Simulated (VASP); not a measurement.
# VN2 (I4/mcm) in VASP: a series of runs, part 2 of 2

VASP 6.6.1. Earlier steps stand in the parts before.

### 4 Single point, PBEsol (strain -0.025 along x and y, +0.050 along z)

Input file INCAR:

```
ALGO = Normal
EDIFF = 1E-6
ENCUT = 520
GGA = PS
ISIF = 2
ISMEAR = 0
LASPH = True
LCHARG = False
LREAL = False
LWAVE = False
NBANDS = 32
NELM = 80
PREC = Accurate
SIGMA = 0.15
```

Input file KPOINTS:

```
k-points
0
Gamma
  16 16 16
```

Input file POSCAR:

```
VN2
1.0
   -2.0770645402      2.0770645402      2.5780455346
    2.0770645402     -2.0770645402      2.5780455346
    2.0770645402      2.0770645402     -2.5780455346
V N
2 4
Direct
    0.2500000000      0.2500000000      0.0000000000
    0.7500000000      0.7500000000      0.0000000000
    0.1142608421      0.6142608421      0.7285216842
    0.6142608421      0.8857391579      0.5000000000
    0.8857391579      0.3857391579      0.2714783159
    0.3857391579      0.1142608421      0.5000000000
```

Potentials or basis: VASP PAW PBE potentials, release 64 (V_sv, N).

Command:

```
> cat potpaw_PBE.64/V_sv/POTCAR potpaw_PBE.64/N/POTCAR > POTCAR
> mpirun -np 1 vasp_std > vasp.out
```

OUTCAR:

```text
EDIFF = 1E-6
   ENCUT = 520
   GGA = PS
   ISIF = 2
   ISMEAR = 0
   LASPH = True
   LREAL = False
   NELM = 80
   PREC = Accurate

 ion  position               nearest neighbor table
   1  0.250  0.250  0.000-   5 2.11   3 2.11   6 2.11   6 2.11   4 2.11   4 2.11   3 2.11   5 2.11
                             2 2.58   2 2.58
   2  0.750  0.750  0.000-   5 2.11   3 2.11   4 2.11   4 2.11   6 2.11   6 2.11   3 2.11   5 2.11
                             1 2.58   1 2.58
[... 1054 lines left out ...]
  -------------------------------------------------------------------------------------
  Total        4.6980327      4.6980327     -5.1155945      0.0000000      0.0000000      0.0000000
  in kB      169.1905350    169.1905350   -184.2282119      0.0000000      0.0000000      0.0000000
  external PRESSURE =      51.3842860 kB  Pullay stress =       0.0000000 kB

 VOLUME and BASIS-vectors are now :
 -----------------------------------------------------------------------------
  energy-cutoff  :      520.00
  volume of cell :       44.49
      direct lattice vectors                 reciprocal lattice vectors
    -2.077064540  2.077064540  2.578045535     0.000000000  0.240724345  0.193945372
     2.077064540 -2.077064540  2.578045535     0.240724345  0.000000000  0.193945372
     2.077064540  2.077064540 -2.578045535     0.240724345  0.240724345  0.000000000

 POSITION                                       TOTAL-FORCE (eV/Angst)
 -----------------------------------------------------------------------------------
      0.00000      0.00000      1.28902         0.000000     -0.000000     -0.000000
      0.00000      0.00000      3.86707         0.000000     -0.000000     -0.000000
      2.55172      0.47465      0.00000         0.352406      0.352406     -0.000000
      1.60241      0.47465      2.57805        -0.352406      0.352406     -0.000000
     -0.47465      1.60241      2.57805        -0.352406     -0.352406     -0.000000
      0.47465      1.60241      0.00000         0.352406     -0.352406      0.000000
 -----------------------------------------------------------------------------------
    total drift:                               -0.000000     -0.000000      0.000000

  FREE ENERGIE OF THE ION-ELECTRON SYSTEM (eV)
  ---------------------------------------------------
  free  energy   TOTEN  =       -56.7525670168 eV

  energy  without entropy=      -56.7250062113  energy(sigma->0) =      -56.73878661
```

OSZICAR:

```text
N       E                     dE             d eps       ncg     rms          rms(c)
DAV:   1     0.574338935768E+03    0.57434E+03   -0.26323E+04 22400   0.164E+03
DAV:   2    -0.256961234876E+02   -0.60004E+03   -0.55843E+03 24744   0.517E+02
DAV:   3    -0.680667965026E+02   -0.42371E+02   -0.41091E+02 25040   0.144E+02
DAV:   4    -0.690141386046E+02   -0.94734E+00   -0.94289E+00 27128   0.202E+01
DAV:   5    -0.690323636845E+02   -0.18225E-01   -0.18217E-01 25280   0.257E+00    0.446E+01
DAV:   6    -0.636920371343E+02    0.53403E+01   -0.81563E+01 26248   0.782E+01    0.256E+01
DAV:   7    -0.576980609544E+02    0.59940E+01   -0.34419E+01 23280   0.635E+01    0.184E+01
DAV:   8    -0.567500378687E+02    0.94802E+00   -0.36240E+00 22776   0.176E+01    0.347E+00
DAV:   9    -0.567616178545E+02   -0.11580E-01   -0.20381E-01 27408   0.317E+00    0.105E+00
DAV:  10    -0.567528575725E+02    0.87603E-02   -0.27153E-02 22936   0.171E+00    0.292E-01
DAV:  11    -0.567527659475E+02    0.91625E-04   -0.13689E-03 26024   0.270E-01    0.208E-01
DAV:  12    -0.567526245847E+02    0.14136E-03   -0.11352E-03 23448   0.348E-01    0.937E-02
DAV:  13    -0.567525752919E+02    0.49293E-04   -0.20456E-04 22944   0.166E-01    0.324E-02
DAV:  14    -0.567525671552E+02    0.81366E-05   -0.22322E-05 24496   0.449E-02    0.542E-03
DAV:  15    -0.567525670168E+02    0.13841E-06   -0.17109E-06 13600   0.103E-02
   1 F= -.56752567E+02 E0= -.56738787E+02  d E =-.275608E-01
```

stdout:

```text
POSCAR found type information on POSCAR V N
 POSCAR found :  2 types and       6 ions
 scaLAPACK will be used
 -----------------------------------------------------------------------------
|                                                                             |
|                                                                             |
|     You enforced a specific xc type in the INCAR file but a different       |
|     I HOPE YOU KNOW WHAT YOU ARE DOING!                                     |
|                                                                             |
 -----------------------------------------------------------------------------

 LDA part: xc-table for (Slater+PW92), standard interpolation
 POSCAR, INCAR and KPOINTS ok, starting setup
 FFT: planning ... GRIDC
 FFT: planning ... GRID_SOFT
 FFT: planning ... GRID
 WAVECAR not read
 entering main loop
```

Wall time 3.6 min (1 thread of Intel Xeon 6975P-C (Granite Rapids), shared host); peak memory 0.46 GiB.

What came out:

| Property | Result |
| --- | --- |
| Free energy | -56.7526 eV |
| Pressure | 5.1 GPa |
| Largest force | 0.498 eV/Å |
| Band gap on the k mesh | zero (bands 23 and 24 overlap by 0.56 eV) |

Forces on the atoms (eV/Å):
```
V    0.000  0.000  0.000
V    0.000  0.000  0.000
N    0.352  0.352  0.000
N   -0.352  0.352  0.000
N   -0.352 -0.352  0.000
N    0.352 -0.352  0.000
```

Levels at points of the mesh, in eV from the Fermi level:
```csv
k point,band 20,band 21,band 22,band 23,band 24,band 25,band 26,band 27
"(0.00, 0.00, 0.00)",-3.04,-2.66,-2.66,-2.17,0.75,0.75,0.99,1.09
"(0.50, 0.00, 0.00)",-3.39,-3.34,-3.34,0.26,0.26,0.83,0.83,0.91
"(0.50, 0.50, 0.00)",-4.80,-2.84,-2.57,-1.10,0.35,0.59,1.33,1.80
"(0.50, 0.50, 0.50)",-2.70,-2.70,-0.81,-0.32,0.17,0.19,0.58,1.77
```

Caveat: the cell differs from its parent crystal (strain -0.025 along x and y, +0.050 along z); the cell stands under pressure; the PAW data sets were made with another functional, which shifts forces and pressure a little; the run has no spin polarisation.

### 5 Single point, PBEsol (strain +0.050 along x and y, -0.025 along z)

Input file INCAR:

```
SYSTEM = VN2
  PREC = Accurate
  ENCUT = 520
  EDIFF = 1E-7
  ISMEAR = 0
  SIGMA = 0.15
  LREAL = .FALSE.
  LASPH = .TRUE.
  NELM = 60
  ALGO = Normal
  ISIF = 2
  LWAVE = .FALSE.
  LCHARG = .TRUE.
  GGA = PS
  LELF = .TRUE.
  LVHAR = .TRUE.
  NBANDS = 32
```

Input file KPOINTS:

```
regular mesh
0
G
  16 16 16
  0 0 0
```

Edit POSCAR of step 4 so:

```diff
@@ -2,5 +2,5 @@
 1.0
-   -2.0770645402      2.0770645402      2.5780455346
-    2.0770645402     -2.0770645402      2.5780455346
-    2.0770645402      2.0770645402     -2.5780455346
+   -2.2368387356      2.2368387356      2.3938994250
+    2.2368387356     -2.2368387356      2.3938994250
+    2.2368387356      2.2368387356     -2.3938994250
 V N
```

Command:

```
> cat potpaw_PBE.64/V_sv/POTCAR potpaw_PBE.64/N/POTCAR > POTCAR
> mpirun -np 1 vasp_std > vasp.out
```

Wall time 12 min (1 thread of Intel Xeon 8259CL, shared host); peak memory 0.5 GiB.

The run converged. Its results:

```
Free energy            : -56.4239 eV
Pressure               : -23.2 GPa
Largest force          : 0.600 eV/Å
Band gap on the k mesh : zero (bands 23 and 24 overlap by 0.35 eV)
```

Forces in eV/Å, atoms in the order of the input:
```
V    0.000  0.000  0.000
V    0.000  0.000  0.000
N   -0.424 -0.424  0.000
N    0.424 -0.424  0.000
N    0.424  0.424  0.000
N   -0.424  0.424  0.000
```

Stress tensor (GPa, compression positive):
```
-38.59   0.00   0.00
  0.00 -38.59   0.00
  0.00   0.00   7.61
```

Levels at points of the mesh, in eV from the Fermi level:
```tsv
k point	band 20	band 21	band 22	band 23	band 24	band 25	band 26	band 27
(0.00, 0.00, 0.00)	-2.75	-2.40	-2.35	-2.35	0.78	1.30	1.30	1.65
(0.50, 0.00, 0.00)	-3.23	-2.69	-2.69	0.19	0.19	0.75	0.75	1.32
(0.50, 0.50, 0.00)	-3.22	-2.61	-2.47	-1.46	-0.14	1.10	1.23	1.81
(0.50, 0.50, 0.50)	-1.34	-1.34	-0.82	-0.46	0.14	0.28	0.71	1.68
```

Caveat: the cell differs from its parent crystal (strain +0.050 along x and y, -0.025 along z); the cell stands under tension; the PAW data sets were made with another functional, which shifts forces and pressure a little; the run has no spin polarisation.

### 6 The runs side by side

```tsv
cell	gap on the mesh (eV)	pressure (GPa)	largest force (eV/Å)
a = 3.848 Å, angles 112.8, 112.8, 103.1°, 6 atoms	none	9.8	0.17
a = 3.868 Å, angles 115.0, 115.0, 98.8°, 6 atoms	none	13.2	0.58
a = 3.908 Å, angles 115.8, 115.8, 97.5°, 6 atoms	none	5.1	0.50
a = 3.967 Å, angles 111.4, 111.4, 105.8°, 6 atoms	none	-23.2	0.60
```

Alike in all rows: task single point; level PBEsol; potentials or basis VASP PAW PBE potentials, release 64 (V_sv, N); no spin polarisation; k mesh 16 × 16 × 16; cutoff (eV) 520; smearing gaussian 0.15 eV.

Caveats: the PAW data sets were made with another functional, which shifts forces and pressure a little; the run has no spin polarisation; the cell stands under pressure (at least some runs); the cell stands under tension (at least some runs).

Total energies depend on the potentials used, so only differences within one code and one set of settings carry meaning.
